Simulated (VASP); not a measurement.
# MnClF (P4/nmm) in VASP: density of states with PBE

Aim: the density of states of MnClF with PBE.

Program: VASP 6.6.1. These are calculated values, not measurements. Logs are shortened: lines on timing, memory, paths and dates and some standing lists are left out, and cuts for length are marked.

### Step 1. The cell of the first run

It takes space group P4/nmm (No. 129, tetragonal). Conventional cell: a = 3.913 Å, b = 3.913 Å, c = 6.423 Å, α = 90.00°, β = 90.00°, γ = 90.00°. Cl (site symmetry 4mm) has 6 Mn at 2.86 to 3.57 Å and 4 F at 2.98 Å and 4 Cl at 3.37 Å within 3.8 Å. F (site symmetry -4m2) has 4 Mn at 2.36 Å and 4 F at 2.77 Å and 4 Cl at 2.98 Å within 3.1 Å. Mn (site symmetry 4mm) has 4 F at 2.36 Å and 5 Cl at 2.86 to 2.92 Å within 3.1 Å.

### Step 2. Density of states, PBE

POSCAR

```
MnClF
1.0
    3.9132309500      0.0000000000      0.0000000000
    0.0000000000      3.9132309500      0.0000000000
    0.0000000000      0.0000000000      6.4230941200
Cl F Mn
2 2 2
Direct
    0.2500000000      0.2500000000      0.6491000000
    0.7500000000      0.7500000000      0.3509000000
    0.7500000000      0.2500000000      0.0000000000
    0.2500000000      0.7500000000      0.0000000000
    0.2500000000      0.2500000000      0.2044500000
    0.7500000000      0.7500000000      0.7955500000
```

INCAR.step1

```
SYSTEM = MnClF
PREC = Accurate
ENCUT = 520
EDIFF = 1E-6
ISMEAR = -1
SIGMA = 0.1
LREAL = .FALSE.
LASPH = .TRUE.
NELM = 100
ALGO = Normal
ISIF = 2
LWAVE = .FALSE.
LCHARG = .TRUE.
LMAXMIX = 4
GGA = PE
NBANDS = 36
```

KPOINTS.step1

```
regular mesh
0
G
  9 9 5
  0 0 0
```

INCAR.step2

```
SYSTEM = MnClF
PREC = Accurate
ENCUT = 520
EDIFF = 1E-6
ISMEAR = -5
SIGMA = 0.1
LREAL = .FALSE.
LASPH = .TRUE.
NELM = 100
ALGO = Normal
ISIF = 2
LWAVE = .FALSE.
LCHARG = .FALSE.
LMAXMIX = 4
GGA = PE
LORBIT = 11
NEDOS = 2001
ICHARG = 11
```

KPOINTS.step2

```
regular mesh
0
G
  14 14 8
  0 0 0
```

Potentials or basis: VASP PAW PBE potentials, release 64 (Cl, F, Mn_pv).

The run is started by

```sh
> cat potpaw_PBE.64/Cl/POTCAR potpaw_PBE.64/F/POTCAR potpaw_PBE.64/Mn_pv/POTCAR > POTCAR
> cp INCAR.step1 INCAR
> cp KPOINTS.step1 KPOINTS
> mpirun -np 1 vasp_std > vasp.out
> cp INCAR.step2 INCAR
> cp KPOINTS.step2 KPOINTS
> mpirun -np 1 vasp_std > vasp.out
```

OUTCAR:

```text
SYSTEM = MnClF
   PREC = Accurate
   ENCUT = 520
   EDIFF = 1E-6
   ISMEAR = -5
   LREAL = .FALSE.
   LASPH = .TRUE.
   NELM = 100
   ISIF = 2
   GGA = PE
   LORBIT = 11
   ICHARG = 11

 ion  position               nearest neighbor table
   1  0.250  0.250  0.649-   5 2.86
   2  0.750  0.750  0.351-   6 2.86
   3  0.750  0.250  0.000-   5 2.36   6 2.36   6 2.36   5 2.36
   4  0.250  0.750  0.000-   5 2.36   6 2.36   5 2.36   6 2.36
   5  0.250  0.250  0.204-   3 2.36   4 2.36   4 2.36   3 2.36   1 2.86
   6  0.750  0.750  0.796-   3 2.36   4 2.36   3 2.36   4 2.36   2 2.86

  LATTYP: Found a simple tetragonal cell.
 ALAT       =     3.9132309500
 C/A-ratio  =     1.6413787487

  Lattice vectors:

 A1 = (   3.9132309500,   0.0000000000,   0.0000000000)
 A2 = (   0.0000000000,   3.9132309500,   0.0000000000)
 A3 = (   0.0000000000,   0.0000000000,   6.4230941200)

Analysis of symmetry for initial positions (statically):
=====================================================================
 Subroutine PRICEL returns:
 Original cell was already a primitive cell.

 Routine SETGRP: Setting up the symmetry group for a
 simple tetragonal supercell.

 Subroutine GETGRP returns: Found 16 space group operations
 (whereof  4 operations were pure point group operations)
 out of a pool of 16 trial point group operations.

The static configuration has the point symmetry C_2h.
 The point group associated with its full space group is D_4h.

Analysis of symmetry for dynamics (positions and initial velocities):
=====================================================================
 Subroutine PRICEL returns:
 Original cell was already a primitive cell.

 Routine SETGRP: Setting up the symmetry group for a
 simple tetragonal supercell.

 Subroutine GETGRP returns: Found 16 space group operations
 (whereof  4 operations were pure point group operations)
 out of a pool of 16 trial point group operations.

The dynamic configuration has the point symmetry C_2h.
 The point group associated with its full space group is D_4h.

 Subroutine INISYM returns: Found 16 space group operations
 (whereof  4 operations are pure point group operations),
 and found     1 'primitive' translations

----------------------------------------------------------------------------------------

                                     Primitive cell

  volume of cell :      98.3593

  direct lattice vectors                    reciprocal lattice vectors
     3.913230950  0.000000000  0.000000000     0.255543313  0.000000000  0.000000000
     0.000000000  3.913230950  0.000000000     0.000000000  0.255543313  0.000000000
     0.000000000  0.000000000  6.423094120     0.000000000  0.000000000  0.155688206

  length of vectors
     3.913230950  3.913230950  6.423094120     0.255543313  0.255543313  0.155688206

  position of ions in fractional coordinates (direct lattice)
     0.250000000  0.250000000  0.649100000
     0.750000000  0.750000000  0.350900000
     0.750000000  0.250000000  0.000000000
     0.250000000  0.750000000  0.000000000
     0.250000000  0.250000000  0.204450000
     0.750000000  0.750000000  0.795550000

  ion indices of the primitive-cell ions
   primitive index   ion index
                 1           1
                 2           2
                 3           3
                 4           4
                 5           5
                 6           6

----------------------------------------------------------------------------------------

 KPOINTS: regular mesh

Automatic generation of k-mesh.
 Grid dimensions read from file:
 generate k-points for:   14   14    8

 Generating k-lattice:

  Cartesian coordinates                     Fractional coordinates (reciprocal lattice)
     0.018253094  0.000000000  0.000000000     0.071428571  0.000000000  0.000000000
     0.000000000  0.018253094  0.000000000     0.000000000  0.071428571  0.000000000
     0.000000000  0.000000000  0.019461026     0.000000000  0.000000000  0.125000000

  Length of vectors
     0.018253094  0.018253094  0.019461026

  Shift w.r.t. Gamma in fractional coordinates (k-lattice)
     0.000000000  0.000000000  0.000000000

 TETIRR: Found   2352 inequivalent tetrahedra from     9408

 Subroutine IBZKPT returns following result:
 ===========================================

 Found    180 irreducible k-points:

 Following reciprocal coordinates:
            Coordinates               Weight
  0.000000  0.000000  0.000000      1.000000
  0.071429  0.000000  0.000000      4.000000
  0.142857  0.000000  0.000000      4.000000
  0.214286  0.000000  0.000000      4.000000
  0.285714  0.000000  0.000000      4.000000
  0.357143  0.000000  0.000000      4.000000
[... 16 lines left out ...]
  0.285714  0.214286  0.000000      8.000000
  0.357143  0.214286  0.000000      8.000000
 [... further k-points ...]
   k-points           NKPTS =    180   k-points in BZ     NKDIM =    180   number of bands    NBANDS=     32
   number of dos      NEDOS =   2001   number of ions     NIONS =      6
   total plane-waves  NPLWV =  43200
   dimension x,y,z NGX =    30 NGY =   30 NGZ =   48
   dimension x,y,z NGXF=    60 NGYF=   60 NGZF=   96
   ions per type =               2   2   2
   NGX,Y,Z   is equivalent  to a cutoff of  12.74, 12.74, 12.42 a.u.
   NGXF,Y,Z  is equivalent  to a cutoff of  25.49, 25.49, 24.85 a.u.
 SYSTEM =  MnClF
   PREC   = accura    normal or accurate (medium, high low for compatibility)
   ISTART =      0    job   : 0-new  1-cont  2-samecut
   ICHARG =     11    charge: 1-file 2-atom 10-const
   ISPIN  =      1    spin polarized calculation?
   LNONCOLLINEAR =      F non collinear calculations
   LSORBIT =      F    spin-orbit coupling
   LASPH  =      T    aspherical Exc in radial PAW
   ENCUT  =  520.0 eV  38.22 Ry    6.18 a.u.   7.28  7.28 11.94*2*pi/ulx,y,z
   NELM   =    100;   NELMIN=  2; NELMDL=  0     # of ELM steps
   EDIFF  = 0.1E-05   stopping-criterion for ELM
   LREAL  =      F    real-space projection
   EDIFFG = 0.1E-04   stopping-criterion for IOM
   NSW    =      0    number of steps for IOM
   IBRION =     -1    ionic relax: 0-MD 1-quasi-New 2-CG
   NFREE  =      0    steps in history (QN), initial steepest desc. (CG)
   ISIF   =      2    stress and relaxation
   ISYM   =      2    0-nonsym 1-usesym 2-fastsym
   POTIM  = 0.5000    time-step for ionic-motion
   TEBEG  =    0.0;   TEEND  =   0.0 temperature during run
   PSTRESS=    0.0 pullay stress
   NELECT =      54.0000    total number of electrons
   NUPDOWN=      -1.0000    fix difference up-down
   EMIN   =  10.00;   EMAX   =-10.00  energy-range for DOS
   EFERMI =   0.00;   METHOD = LEGACY
   ISMEAR =    -5;   SIGMA  =   0.10  broadening in eV -4-tet -1-fermi 0-gaus
   EFERMI_NEDOS =   21; number of points for ismear=-14 and -15
   IALGO  =     38    algorithm
   IMIX   =      4    mixing-type and parameters
     AMIX     =   0.40;   BMIX     =  1.00
     AMIX_MAG =   1.60;   BMIX_MAG =  1.00
  volume/ion in A,a.u.               =      16.39       110.63
  Fermi-wavevector in a.u.,A,eV,Ry     =   1.340503  2.533183 24.448952  1.796947
  Thomas-Fermi vector in A             =   2.468810
   LORBIT       =     11    0 simple, 1 ext, 2 COOP (PROOUT), +10 PAW based schemes
   GGA     = PE    functional components
   LHFCALC =     F    Hartree Fock is set to
   AEXX    =    0.0000 exact exchange contribution
   IVDW    =     0    specifies the selected vdW correction
   LEPSILON=     F    determine dielectric tensor
   LRPA    =     F    only Hartree local field effects (RPA)
 non-spin polarized calculation
 Fermi weights with tetrahedron method with Bloechl corrections
  energy-cutoff  :      520.00
  volume of cell :       98.36
 maximum number of plane-waves:      2688
 NGX is ok and might be reduce to    30

 number of electron      53.9999932 magnetization

 Free energy of the ion-electron system (eV)
  ---------------------------------------------------
  ext. energy  EPLUGINS =         0.00000000
  ---------------------------------------------------
  free energy    TOTEN  =       -25.85217378 eV

  energy without entropy =      -25.85217378  energy(sigma->0) =      -25.85217378

 E-fermi :   3.7843     XC(G=0): -10.0814

 val. band max:        3.7986195071   @ k =   0.3571   0.0000   0.2500
 cond. band min:       3.7759382561   @ k =   0.4286   0.0000   0.5000
 fundamental gap:     -0.0226812510
 Fermi energy:         3.7842534578

 k-point     1 :       0.0000    0.0000    0.0000
  band No.  band energies     occupation
      1     -44.2133      2.00000
      2     -44.2133      2.00000
      3     -44.2121      2.00000
      4     -44.2121      2.00000
      5     -44.1773      2.00000
      6     -44.1741      2.00000
[... 24 lines left out ...]
     31       4.2185      0.00000
     32       4.2185      0.00000

 k-point     2 :       0.0714    0.0000    0.0000
  band No.  band energies     occupation
      1     -44.2134      2.00000
      2     -44.2132      2.00000
      3     -44.2122      2.00000
      4     -44.2121      2.00000
      5     -44.1772      2.00000
      6     -44.1741      2.00000
[... 24 lines left out ...]
     31       4.1983      0.00000
     32       4.2110      0.00000
[... 733 lines left out ...]
     31       3.9472      0.00000
     32       4.1334      0.00000

 k-point    24 :       0.3571    0.2143    0.0000
  band No.  band energies     occupation
      1     -44.2149      2.00000
      2     -44.2146      2.00000
      3     -44.2133      2.00000
      4     -44.2129      2.00000
      5     -44.1758      2.00000
      6     -44.1748      2.00000
[... 24 lines left out ...]
     31       3.9486      0.00000
     32       4.0910      0.00000

 [... further k-points ...]
[... 5 lines left out ...]
  --------------------------------------------------------------------------------------
  -------------------------------------------------------------------------------------
  Total       -9.3697155     -9.3697155     -7.9186089     -0.0000000     -0.0000000      0.0000000
  in kB     -152.6236168   -152.6236168   -128.9864925     -0.0000000     -0.0000000      0.0000000
  external PRESSURE =    -144.7445754 kB  Pullay stress =       0.0000000 kB

 VOLUME and BASIS-vectors are now :
 -----------------------------------------------------------------------------
  energy-cutoff  :      520.00
  volume of cell :       98.36
      direct lattice vectors                 reciprocal lattice vectors
     3.913230950  0.000000000  0.000000000     0.255543313  0.000000000  0.000000000
     0.000000000  3.913230950  0.000000000     0.000000000  0.255543313  0.000000000
     0.000000000  0.000000000  6.423094120     0.000000000  0.000000000  0.155688206

 POSITION                                       TOTAL-FORCE (eV/Angst)
 -----------------------------------------------------------------------------------
      0.97831      0.97831      4.16923        -0.000000     -0.000000     -0.361260
      2.93492      2.93492      2.25386        -0.000000      0.000000      0.361260
      2.93492      0.97831      0.00000         0.000000      0.000000     -0.000000
      0.97831      2.93492      0.00000         0.000000     -0.000000     -0.000000
      0.97831      0.97831      1.31320        -0.000000      0.000000     -0.549727
      2.93492      2.93492      5.10989         0.000000      0.000000      0.549727
 -----------------------------------------------------------------------------------
    total drift:                                0.000000      0.000000      0.000000

  FREE ENERGIE OF THE ION-ELECTRON SYSTEM (eV)
  ---------------------------------------------------
  free  energy   TOTEN  =       -25.8521737792 eV

  energy  without entropy=      -25.8521737792  energy(sigma->0) =      -25.85217378

 total charge

# of ion       s       p       d       tot
------------------------------------------
    1        1.613   3.417   0.000   5.030
    2        1.613   3.417   0.000   5.030
    3        1.748   4.252   0.000   6.000
    4        1.748   4.252   0.000   6.000
    5        0.119   6.071   5.012  11.202
    6        0.119   6.071   5.012  11.202
--------------------------------------------------
tot          6.960  27.480  10.025  44.465
```

Run time: 6.2 min. Hardware: 1 thread of Intel Xeon 6975P-C, shared host; peak memory 0.55 GiB.

Results:

```
Valence electrons inside the program's atomic spheres : Cl 5.03; F 6.00; Mn 11.20
```

Caveat: the run has no spin polarisation; semilocal functionals often make such compounds metallic where correlation or magnetic order opens a gap, which also shifts bond lengths; tetrahedron occupations give inexact forces and stress in metals. Spin polarisation is off, so any magnetic state and its effect on volume and gap are missing.
